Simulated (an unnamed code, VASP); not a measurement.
**Two plane-wave programs on Te**

```xyz
2
Lattice="-2.9578 3.8760 1.5352 2.9578 -3.8760 1.5352 2.9578 3.8760 -1.5352" Properties=species:S:1:pos:R:3 pbc="T T T"
Te    0.0000    5.8139    0.7647
Te    2.9578   -1.9380    0.8204
```

Alike in both runs: task single point; functional PBEsol; k mesh 10 × 10 × 10; occupations fermi-dirac, width 0.1 eV; no spin polarisation.

|  | VASP | unnamed code |
| --- | --- | --- |
| version | VASP 6.6.1 | unnamed code |
| potentials or method | VASP PAW PBE potentials, release 64 (Te), cutoff 520 eV | plane waves, PAW |
| valence electrons in the cell | 12 | 32 |

```csv
,VASP,unnamed code,unnamed code less VASP
rms of the force components (eV/Å),0.012,0.012,0.0000
```

VASP's potentials were made for PBE, not for PBEsol. Atom by atom the forces differ by 0.000 eV/Å (rms over components). With one functional, cell and mesh, what is left measures potentials, basis and numerics. VASP's potentials hold 12 valence electrons a cell and the unnamed code's 32, so a difference there can come from the potentials and not from the codes.

Neither program's run includes spin-orbit coupling.

Time and hardware:

- unnamed code: 9 s of wall time on 1 thread of an Arm Neoverse V2.

Each time is that of a single run on a host shared with other jobs, which can slow it. A time includes anything else that the run computed. The unnamed code was a development build. These times show the scale of the cost.
